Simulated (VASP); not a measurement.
PdPtSe2: single point with PBE

PdPtSe2:

```
Pd Pt Se
1.0
     3.39868    0.00000    0.00000
     0.00000    4.47808    0.00000
     0.00000    0.00000    4.48268
Pd Pt Se
1 1 2
Direct
  0.00000 0.00000 0.74910
  0.00000 0.50000 0.25114
  0.50000 0.00000 0.24938
  0.50000 0.50000 0.75039
```

The cell was generated, and may not be a known phase.

```json
{"Program": "VASP 6.6.1", "Task": "single point", "Functional": "PBE", "Potentials or basis": "VASP PAW PBE potentials, release 64 (Pd, Pt, Se)", "Cutoff": "500 eV", "k mesh": "4 × 3 × 3", "Occupations": "gaussian, width 0.15 eV", "Spin": "no spin polarisation"}
```

```yaml
Pressure: 0.0 GPa
Largest_force: 0.009 eV/Å
Band_gap_on_the_k_mesh: zero (bands 16 and 17 overlap by 2.65 eV)
```

Forces on the atoms (eV/Å):
```
Pd   0.000  0.000  0.006
Pt   0.000  0.000 -0.006
Se   0.000  0.000  0.009
Se   0.000  0.000 -0.009
```

Stress tensor (GPa, compression positive):
```
-0.14  0.00  0.00
 0.00  0.08  0.00
 0.00  0.00  0.00
```

Levels at points of the mesh, in eV from the Fermi level:
```csv
k point,band 14,band 15,band 16,band 17,band 18,band 19
"(0.00, 0.00, 0.00)",-2.09,-1.28,-1.26,-1.24,-0.56,0.23
"(0.50, 0.00, 0.00)",0.86,0.87,1.42,1.94,1.95,2.13
```

Wall time 45 s on 1 thread of Intel Xeon 8259CL, with other jobs on the host, peak memory 0.19 GiB.

Caveat: the k points lie up to 0.47 Å⁻¹ apart, too coarse for converged energies and pressures of a metal; spin-orbit coupling is left out, which moves the levels of the heavy elements.
